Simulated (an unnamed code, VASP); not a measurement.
**Si5HS: VASP beside the unnamed code**

```
Si S H
1.0
     3.86783    0.00000    0.00000
    -1.93391    3.34964    0.00000
     0.00000    0.00000   32.12175
Si S H
10 2 2
Cartesian
  0.0000 0.0000 9.3500
  1.9339 1.1165 10.1395
  1.9339 1.1165 12.5081
  0.0000 2.2331 13.2976
  0.0000 2.2331 15.6662
  0.0000 0.0000 16.4557
  0.0000 0.0000 18.8241
  1.9339 1.1165 19.6137
  1.9339 1.1165 21.9822
  0.0000 2.2331 22.7717
  0.0000 2.2331 24.9217
  0.0000 0.0000 7.2000
  1.3000 2.2331 25.1217
  -1.3000 0.0000 7.0000
```

Alike in both runs: task single point; functional PBE; k mesh 9 × 9 × 1; occupations gaussian, width 0.03 eV; no spin polarisation.

|  | VASP | unnamed code |
| --- | --- | --- |
| version | VASP 6.6.1 | unnamed code |
| potentials or method | VASP PAW PBE potentials, release 64 (Si, S, H), cutoff 400 eV | scalar-relativistic, plane waves, PAW |
| valence electrons in the cell | 54 | 54 |

The unnamed code gave:

```
gap on the k mesh at the Fermi level (eV) : 0.63
least direct gap on the mesh (eV)         : 1.29
rms of the force components (eV/Å)        : 0.364
```

Task: Estimate VASP's values.

Result: gap on the k mesh at the Fermi level (eV): 0.64; least direct gap on the mesh (eV): 1.30; rms of the force components (eV/Å): 0.346.

Time and hardware:

- unnamed code: 82 s of wall time on 2 threads of an Arm Neoverse N1, started by `dft run input.yaml --threads 2 --pin off --max-ram 5120MiB --backend cpu --events-out ev --progress --plain --runs-dir out`.

Each time is that of a single run on a shared host, so it is rough. A time includes anything else that the run computed. The unnamed code was a development build.
